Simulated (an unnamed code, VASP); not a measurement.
Two plane-wave programs on ScGa2AsP2

```
Sc Ga P As
1.0
     4.18874    0.00000    0.00000
    -2.09437    3.62756    0.00000
     0.00000    0.00000    8.34305
Sc Ga P As
1 2 2 1
Direct
  0.00000 0.00000 0.50000
  0.00000 0.00000 0.24148
  0.00000 0.00000 0.75852
  0.33333 0.66667 0.50000
  0.66667 0.33333 0.50000
  0.00000 0.00000 0.00000
```

Alike in both runs: task relaxation of cell and atoms; functional PBE; k mesh 6 × 6 × 2; occupations gaussian, width 0.1 eV; no spin polarisation.

```csv
,VASP,unnamed code
version,VASP 6.6.1,unnamed code
potentials or method,"VASP PAW PBE potentials, release 64 (Sc_sv, Ga_d, P, As), cutoff 600 eV","scalar-relativistic, plane waves, PAW"
valence electrons in the cell,52,62
```

The unnamed code gave:

| Property | Result |
| --- | --- |
| gap on the k mesh at the Fermi level, each at its own relaxed structure (eV) | none |
| relaxed volume (Å³/atom) | 31.34 |
| relaxed cell length with the largest relative difference (Å) | 10.315 |

Task: What did VASP give for the same quantities?

Result: gap on the k mesh at the Fermi level, each at its own relaxed structure (eV): none; relaxed volume (Å³/atom): 31.30; relaxed cell length with the largest relative difference (Å): 10.303.

A gap of «none» marks a metal or a gap that the smearing closes. VASP's potentials hold 52 valence electrons a cell and the unnamed code's 62, so a difference there can come from the potentials and not from the codes.

The k mesh is coarse, so the values compare programs but aren't converged. Noted on VASP's run: the volume moved by over 15 %.

Time and hardware:

|  | VASP | unnamed code |
| --- | --- | --- |
| wall time | not given | 128 s |
| run on | 1 core | 1 thread |
| processor | Intel Xeon 6975P-C (Granite Rapids) | Intel Xeon at 2.5 GHz (Skylake/Cascade Lake) |
| launch command | `mpirun -np 1 vasp_std > vasp.out` | `dft run input.yaml --threads 1 --pin off --max-ram 2560MiB --backend cpu --events-out ev --progress --plain --runs-dir out` |

Each time is that of a single run on a host shared with other jobs, which can slow it. The unnamed code's time covers its whole relaxation, of 11 steps. The unnamed code was a development build.
